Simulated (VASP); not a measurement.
MgO: relaxation of cell and atoms with PBEsol

The system is MgO.

```
Mg O
1.0
     0.00000    2.10500    2.10500
     2.10500    0.00000    2.10500
     2.10500    2.10500    0.00000
Mg O
1 1
Direct
  0.00000 0.00000 0.00000
  0.50000 0.50000 0.50000
```

```
Program                : VASP 6.6.1
Task                   : relaxation of cell and atoms
Functional             : PBEsol
Potentials or basis    : VASP PAW PBE potentials, release 64 (Mg, O)
Cutoff                 : 600 eV
k mesh                 : 10 × 10 × 10
Occupations            : gaussian, width 0.02 eV
Spin                   : no spin polarisation
Dipole correction      : no
Further INCAR settings : ALGO = Normal; EDIFF = 1e-07; IBRION = 2; EDIFFG = -0.002; NSW = 100; ISIF = 3
```

| Property | Result |
| --- | --- |
| Relaxed volume | 9.31 Å³/atom |
| Relaxed cell | a = 2.975 Å, b = 2.975 Å, c = 2.975 Å, α = 60.00°, β = 60.00°, γ = 60.00° |
| Space group after relaxing (to 0.1 Å) | Fm-3m (No. 225) |
| Energy gained by relaxing | 0.0 meV/atom |
| Ionic steps | 3 |
| Pressure after relaxing | 0.0 GPa |
| Band gap on the k mesh | 4.66 eV |

Final structure:
```yaml
crystal:
  lattice:
    - [0.00000, 2.10393, 2.10393]
    - [2.10393, 0.00000, 2.10393]
    - [2.10393, 2.10393, 0.00000]
  atoms:
    - { symbol: Mg, position: [0.00000, 0.00000, 0.00000] }
    - { symbol: O, position: [0.50000, 0.50000, 0.50000] }
```

Levels at points of the mesh, in eV from the valence-band top:
| k point | band 2 | band 3 | band 4 | band 5 | band 6 | band 7 |
| --- | --- | --- | --- | --- | --- | --- |
| (0.00, 0.00, 0.00) | 0.00 | 0.00 | 0.00 | 4.66 | 15.65 | 15.65 |
| (0.50, 0.00, 0.00) | -4.69 | -0.67 | -0.67 | 7.77 | 12.54 | 16.21 |
| (0.50, 0.50, 0.00) | -4.16 | -1.37 | -1.37 | 8.93 | 9.91 | 13.00 |

It took 14 s on 1 thread of Intel Xeon 8481C, with other jobs on the host, peak memory 0.15 GiB.

Caveat: the PAW data sets were made with another functional, which shifts forces and pressure a little. A hybrid or GW would open this gap; PBEsol tends to underestimate it.
